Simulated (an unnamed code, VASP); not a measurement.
## Ni3Ge in VASP and in the unnamed code

```
Ni Ge
1.0
     3.53262    0.00000    0.00000
     0.00000    3.53262    0.00000
     0.00000    0.00000    3.53262
Ni Ge
3 1
Cartesian
  1.7663 0.0000 1.7663
  0.0000 1.7663 1.7663
  1.7663 1.7663 0.0000
  0.0000 0.0000 0.0000
```

Alike in both runs: task single point; functional r2SCAN; k mesh 14 × 14 × 14; occupations gaussian, width 0.1 eV; no spin polarisation.

```csv
,VASP,unnamed code
version,VASP 6.6.1,unnamed code
potentials or method,"VASP PAW PBE potentials, release 64 (Ni, Ge_d)","scalar-relativistic, plane waves, PAW"
plane-wave cutoff (eV),520,500
valence electrons in the cell,44,68
```

VASP gave:

```
gap on the k mesh at the Fermi level (eV) : none
pressure (GPa)                            : 0.4
```

**Question.** Which values does the unnamed code return?

**Answer.** gap on the k mesh at the Fermi level (eV): none; pressure (GPa): 0.0.

VASP's potentials were made for PBE, not for r2SCAN. A gap of «none» marks a metal or a gap that the smearing closes. The functional is the same, so the differences come from potentials, cutoffs and numerics. VASP's potentials hold 44 valence electrons a cell and the unnamed code's 68, so a difference there can come from the potentials and not from the codes.

Run times:

|  | VASP | unnamed code |
| --- | --- | --- |
| wall time | not given | 13 s |
| run on | 1 core | 1 thread |
| processor | AMD EPYC 7571 | Intel Xeon 6975P-C (Granite Rapids) |
| launch command | `mpirun -np 1 vasp_std > vasp.out` | `dft run input.yaml --threads 1 --pin off --max-ram 2560MiB --backend cpu --events-out ev --progress --plain --runs-dir out` |

Each time is that of a single run on a shared host, so it is rough. A time includes anything else that the run computed. The unnamed code was a development build. These times show the scale of the cost.
